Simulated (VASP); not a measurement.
Wanted: the native input for a VASP 6.6.1 run.

```
Task                   : single point
Functional             : PBE
Potentials or basis    : VASP PAW PBE potentials, release 64 (Li_sv, Zr_sv, N)
Cutoff                 : 750 eV
k mesh                 : 3 × 3 × 3
Occupations            : gaussian, width 0.15 eV
Spin                   : no spin polarisation
Dipole correction      : no
Further INCAR settings : ALGO = Normal; EDIFF = 1e-06; NBANDS = 24
```

The structure of Li3ZrN2 lies in POSCAR:

```
Li3ZrN2
1.0
    2.5309892423     -3.5990482560      0.0000000000
    2.5309892423      3.5990482560      0.0000000000
    0.0000000000      0.0000000000      3.0493136868
Li Zr N
3 1 2
Direct
    0.1830486387      0.8169513613      0.0000000000
    0.8169513613      0.1830486387      0.0000000000
    0.0000000000      0.0000000000      0.5000000000
    0.5000000000      0.5000000000      0.0000000000
    0.0000000000      0.5000000000      0.5000000000
    0.5000000000      0.0000000000      0.5000000000
```

These files were run (other wordings do the same):

INCAR

```
SYSTEM = Li3ZrN2
  PREC = Accurate
  ENCUT = 750
  EDIFF = 1E-6
  ISMEAR = 0
  SIGMA = 0.15
  LREAL = .False.
  LASPH = .True.
  NELM = 120
  ALGO = Normal
  ISIF = 2
  LWAVE = .False.
  LCHARG = .False.
  GGA = PE
  NBANDS = 24
  GGA_COMPAT = .False.
```

KPOINTS

```
Automatic mesh
0
Gamma
  3 3 3
  0 0 0
```

Potentials or basis: VASP PAW PBE potentials, release 64 (Li_sv, Zr_sv, N).

Command:

```bash
$ cat potpaw_PBE.64/Li_sv/POTCAR potpaw_PBE.64/Zr_sv/POTCAR potpaw_PBE.64/N/POTCAR > POTCAR
$ mpirun -np 1 vasp_std > vasp.out
```

Results of the run:

The pressure is 0.0 GPa.

Caveat: the k points lie up to 0.69 Å⁻¹ apart.

It took 38 s on 1 thread of Intel Xeon 8259CL (shared host), peak memory 0.21 GiB.
